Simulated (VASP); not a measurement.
# ZnO in VASP: single point with PBE

Aim: the single point of ZnO with PBE.

All numbers are computed with VASP 6.6.1; they aren't measurements. Logs are shortened: lines on timing, memory, paths and dates and some standing lists are left out, and cuts for length are marked.

## (1) The cell of the first run

The cell holds a slab with vacuum, 2 atoms: a = 3.288 Å, b = 3.288 Å, c = 15.000 Å, α = 90.00°, β = 90.00°, γ = 120.00°.

## (2) Single point, PBE

The input, INCAR:

```
PREC = Accurate
ENCUT = 520
EDIFF = 1E-6
ISMEAR = -1
SIGMA = 0.02
LREAL = False
LASPH = True
NELM = 120
ALGO = Normal
ISIF = 2
LWAVE = False
LCHARG = False
GGA = PE
NBANDS = 16
GGA_COMPAT = False
NELMDL = -8
```

The input, KPOINTS:

```
Automatic mesh
0
Gamma
  12 12 1
```

The input, POSCAR:

```
ZnO
1.0
    3.2879671587      0.0000000000      0.0000000000
   -1.6439835793      2.8474630862      0.0000000000
    0.0000000000      0.0000000000     15.0000000000
Zn O
1 1
Direct
    0.0000000000      0.0000000000      0.5000000000
    0.6666666700      0.3333333300      0.4993333333
```

Potentials or basis: VASP PAW PBE potentials, release 64 (Zn, O).

Command:

```sh
> cat potpaw_PBE.64/Zn/POTCAR potpaw_PBE.64/O/POTCAR > POTCAR
> mpirun -np 1 vasp_std > vasp.out
```

OUTCAR:

```text
PREC = Accurate
   ENCUT = 520
   EDIFF = 1E-6
   ISMEAR = -1
   LREAL = False
   LASPH = True
   NELM = 120
   ISIF = 2
   GGA = PE
   NELMDL = -8

 ion  position               nearest neighbor table
   1  0.000  0.000  0.500-   2 1.90   2 1.90   2 1.90
   2  0.667  0.333  0.499-   1 1.90   1 1.90   1 1.90

  LATTYP: Found a hexagonal cell.
 ALAT       =     3.2879671587
 C/A-ratio  =     4.5620893628

  Lattice vectors:

 A1 = (   3.2879671587,   0.0000000000,   0.0000000000)
 A2 = (  -1.6439835793,   2.8474630862,   0.0000000000)
 A3 = (   0.0000000000,   0.0000000000,  15.0000000000)

Analysis of symmetry for initial positions (statically):
=====================================================================
 Subroutine PRICEL returns:
 Original cell was already a primitive cell.

 Routine SETGRP: Setting up the symmetry group for a
 hexagonal supercell.

 Subroutine GETGRP returns: Found  6 space group operations
 (whereof  6 operations were pure point group operations)
 out of a pool of 24 trial point group operations.

The static configuration has the point symmetry C_3v.

Analysis of symmetry for dynamics (positions and initial velocities):
=====================================================================
 Subroutine PRICEL returns:
 Original cell was already a primitive cell.

 Routine SETGRP: Setting up the symmetry group for a
 hexagonal supercell.

 Subroutine GETGRP returns: Found  6 space group operations
 (whereof  6 operations were pure point group operations)
 out of a pool of 24 trial point group operations.

The dynamic configuration has the point symmetry C_3v.

 Subroutine INISYM returns: Found  6 space group operations
 (whereof  6 operations are pure point group operations),
 and found     1 'primitive' translations

----------------------------------------------------------------------------------------

                                     Primitive cell

  volume of cell :     140.4355

  direct lattice vectors                    reciprocal lattice vectors
     3.287967159  0.000000000  0.000000000     0.304139291  0.175594901  0.000000000
    -1.643983579  2.847463086  0.000000000     0.000000000  0.351189803  0.000000000
     0.000000000  0.000000000 15.000000000     0.000000000  0.000000000  0.066666667

  length of vectors
     3.287967159  3.287967159 15.000000000     0.351189803  0.351189803  0.066666667

  position of ions in fractional coordinates (direct lattice)
     0.000000000  0.000000000  0.500000000
     0.666666670  0.333333330  0.499333333

  ion indices of the primitive-cell ions
   primitive index   ion index
                 1           1
                 2           2

----------------------------------------------------------------------------------------

 KPOINTS: Automatic mesh

Automatic generation of k-mesh.
 Grid dimensions read from file:
 generate k-points for:   12   12    1

 Generating k-lattice:

  Cartesian coordinates                     Fractional coordinates (reciprocal lattice)
     0.025344941  0.014632908  0.000000000     0.083333333  0.000000000  0.000000000
     0.000000000  0.029265817  0.000000000     0.000000000  0.083333333  0.000000000
     0.000000000  0.000000000  0.066666667     0.000000000  0.000000000  1.000000000

  Length of vectors
     0.029265817  0.029265817  0.066666667

  Shift w.r.t. Gamma in fractional coordinates (k-lattice)
     0.000000000  0.000000000  0.000000000

 Subroutine IBZKPT returns following result:
 ===========================================

 Found     19 irreducible k-points:

 Following reciprocal coordinates:
            Coordinates               Weight
  0.000000  0.000000  0.000000      1.000000
  0.083333  0.000000  0.000000      6.000000
  0.166667  0.000000  0.000000      6.000000
  0.250000  0.000000  0.000000      6.000000
  0.333333  0.000000  0.000000      6.000000
  0.416667  0.000000  0.000000      6.000000
[... 11 lines left out ...]
  0.333333  0.250000  0.000000     12.000000
  0.333333  0.333333  0.000000      2.000000
   k-points           NKPTS =     19   k-points in BZ     NKDIM =     19   number of bands    NBANDS=     16
   number of dos      NEDOS =    301   number of ions     NIONS =      2
   total plane-waves  NPLWV =  64512
   dimension x,y,z NGX =    24 NGY =   24 NGZ =  112
   dimension x,y,z NGXF=    48 NGYF=   48 NGZF=  224
   ions per type =               1   1
   NGX,Y,Z   is equivalent  to a cutoff of  12.13, 12.13, 12.41 a.u.
   NGXF,Y,Z  is equivalent  to a cutoff of  24.27, 24.27, 24.83 a.u.
 SYSTEM =  unknown system
   PREC   = accura    normal or accurate (medium, high low for compatibility)
   ISTART =      0    job   : 0-new  1-cont  2-samecut
   ICHARG =      2    charge: 1-file 2-atom 10-const
   ISPIN  =      1    spin polarized calculation?
   LNONCOLLINEAR =      F non collinear calculations
   LSORBIT =      F    spin-orbit coupling
   LASPH  =      T    aspherical Exc in radial PAW
   ENCUT  =  520.0 eV  38.22 Ry    6.18 a.u.   6.11  6.11 27.89*2*pi/ulx,y,z
   NELM   =    120;   NELMIN=  2; NELMDL= -8     # of ELM steps
   EDIFF  = 0.1E-05   stopping-criterion for ELM
   LREAL  =      F    real-space projection
   EDIFFG = 0.1E-04   stopping-criterion for IOM
   NSW    =      0    number of steps for IOM
   IBRION =     -1    ionic relax: 0-MD 1-quasi-New 2-CG
   NFREE  =      0    steps in history (QN), initial steepest desc. (CG)
   ISIF   =      2    stress and relaxation
   ISYM   =      2    0-nonsym 1-usesym 2-fastsym
   POTIM  = 0.5000    time-step for ionic-motion
   TEBEG  =    0.0;   TEEND  =   0.0 temperature during run
   PSTRESS=    0.0 pullay stress
   NELECT =      18.0000    total number of electrons
   NUPDOWN=      -1.0000    fix difference up-down
   EMIN   =  10.00;   EMAX   =-10.00  energy-range for DOS
   EFERMI =   0.00;   METHOD = LEGACY
   ISMEAR =    -1;   SIGMA  =   0.02  broadening in eV -4-tet -1-fermi 0-gaus
   EFERMI_NEDOS =   21; number of points for ismear=-14 and -15
   IALGO  =     38    algorithm
   IMIX   =      4    mixing-type and parameters
     AMIX     =   0.40;   BMIX     =  1.00
     AMIX_MAG =   1.60;   BMIX_MAG =  1.00
  volume/ion in A,a.u.               =      70.22       473.85
  Fermi-wavevector in a.u.,A,eV,Ry     =   0.825417  1.559812  9.269828  0.681313
  Thomas-Fermi vector in A             =   1.937272
   LORBIT       =      0    0 simple, 1 ext, 2 COOP (PROOUT), +10 PAW based schemes
   GGA     = PE    functional components
   LHFCALC =     F    Hartree Fock is set to
   AEXX    =    0.0000 exact exchange contribution
   IVDW    =     0    specifies the selected vdW correction
   LEPSILON=     F    determine dielectric tensor
   LRPA    =     F    only Hartree local field effects (RPA)
 non-spin polarized calculation
  energy-cutoff  :      520.00
  volume of cell :      140.44
 maximum number of plane-waves:      3816
   NGX = 13   NGY = 13   NGZ = 55

 number of electron      18.0000023 magnetization

 Free energy of the ion-electron system (eV)
  ---------------------------------------------------
  ext. energy  EPLUGINS =         0.00000000
  ---------------------------------------------------
  free energy    TOTEN  =        -8.48014344 eV

  energy without entropy =       -8.48014344  energy(sigma->0) =       -8.48014344

 E-fermi :  -3.7614     XC(G=0):  -2.6694

 val. band max:       -4.1547338981   @ k =   0.0000   0.0000   0.0000
 cond. band min:      -2.5001306214   @ k =   0.0000   0.0000   0.0000
 fundamental gap:      1.6546032767
 Fermi energy:        -3.7614210621

 k-point     1 :       0.0000    0.0000    0.0000
  band No.  band energies     occupation
      1     -21.5799      2.00000
      2     -10.2461      2.00000
      3     -10.2461      2.00000
      4      -8.9288      2.00000
      5      -8.8905      2.00000
      6      -8.8905      2.00000
[... 8 lines left out ...]
     15       5.3519      0.00000
     16       5.3911      0.00000

 k-point     2 :       0.0833    0.0000    0.0000
  band No.  band energies     occupation
      1     -21.5493      2.00000
      2     -10.2603      2.00000
      3     -10.1999      2.00000
      4      -8.9416      2.00000
      5      -8.9190      2.00000
      6      -8.8932      2.00000
[... 8 lines left out ...]
     15       5.4646      0.00000
     16       5.4912      0.00000

 k-point     3 :       0.1667    0.0000    0.0000
  band No.  band energies     occupation
      1     -21.4644      2.00000
      2     -10.2850      2.00000
      3     -10.0668      2.00000
      4      -9.0618      2.00000
      5      -8.9005      2.00000
      6      -8.8933      2.00000
[... 8 lines left out ...]
     15       5.6988      0.00000
     16       5.8881      0.00000

 k-point     4 :       0.2500    0.0000    0.0000
  band No.  band energies     occupation
      1     -21.3462      2.00000
      2     -10.2797      2.00000
      3      -9.8643      2.00000
      4      -9.1960      2.00000
      5      -8.9106      2.00000
      6      -8.8569      2.00000
[... 8 lines left out ...]
     15       6.0543      0.00000
     16       6.0769      0.00000
[... 229 lines left out ...]
 k-point    17 :       0.2500    0.2500    0.0000
  band No.  band energies     occupation
      1     -21.1047      2.00000
      2     -10.0052      2.00000
      3      -9.3587      2.00000
      4      -9.2534      2.00000
      5      -8.9799      2.00000
      6      -8.7094      2.00000
[... 8 lines left out ...]
     15       5.9303      0.00000
     16       6.5981      0.00000

 k-point    18 :       0.3333    0.2500    0.0000
  band No.  band energies     occupation
      1     -21.0601      2.00000
      2      -9.8775      2.00000
      3      -9.3764      2.00000
      4      -9.0974      2.00000
      5      -8.9989      2.00000
      6      -8.5159      2.00000
[... 8 lines left out ...]
     15       6.4520      0.00000
     16       6.6083      0.00000

 k-point    19 :       0.3333    0.3333    0.0000
  band No.  band energies     occupation
      1     -21.0442      2.00000
      2      -9.8171      2.00000
      3      -9.3759      2.00000
      4      -9.0440      2.00000
      5      -9.0116      2.00000
      6      -8.2488      2.00000
[... 8 lines left out ...]
     15       6.7130      0.00000
     16       7.1080      0.00000

------------------------ aborting loop because EDIFF is reached ----------------------------------------

  FORCE on cell =-STRESS in cart. coord.  units (eV):
  Direction    XX          YY          ZZ          XY          YZ          ZX
  --------------------------------------------------------------------------------------
  -------------------------------------------------------------------------------------
  Total       -0.0250748     -0.0250748     -0.0236318     -0.0000000      0.0000000     -0.0000000
  in kB       -0.2860691     -0.2860691     -0.2696064     -0.0000000      0.0000000     -0.0000000
  external PRESSURE =      -0.2805815 kB  Pullay stress =       0.0000000 kB

 VOLUME and BASIS-vectors are now :
 -----------------------------------------------------------------------------
  energy-cutoff  :      520.00
  volume of cell :      140.44
      direct lattice vectors                 reciprocal lattice vectors
     3.287967159  0.000000000  0.000000000     0.304139291  0.175594901  0.000000000
    -1.643983579  2.847463086  0.000000000     0.000000000  0.351189803  0.000000000
     0.000000000  0.000000000 15.000000000     0.000000000  0.000000000  0.066666667

 POSITION                                       TOTAL-FORCE (eV/Angst)
 -----------------------------------------------------------------------------------
      0.00000      0.00000      7.50000        -0.000000      0.000000     -0.026231
      1.64398      0.94915      7.49000         0.000000      0.000000      0.026231
 -----------------------------------------------------------------------------------
    total drift:                               -0.000022      0.000013     -0.000290

  FREE ENERGIE OF THE ION-ELECTRON SYSTEM (eV)
  ---------------------------------------------------
  free  energy   TOTEN  =        -8.4801434393 eV

  energy  without entropy=       -8.4801434392  energy(sigma->0) =       -8.48014344
```

Wall time 41 s (1 thread of Intel Xeon 8481C, shared host); peak memory 0.25 GiB.

What came out:

```yaml
Free_energy: -8.4801 eV
Largest_force: 0.026 eV/Å
Band_gap_on_the_k_mesh: 1.65 eV
```

Forces in eV/Å, atoms in the order of the input:
```
Zn   0.000  0.000 -0.026
O    0.000  0.000  0.026
```

Caveat: there is no dipole correction, which matters where the two faces differ.
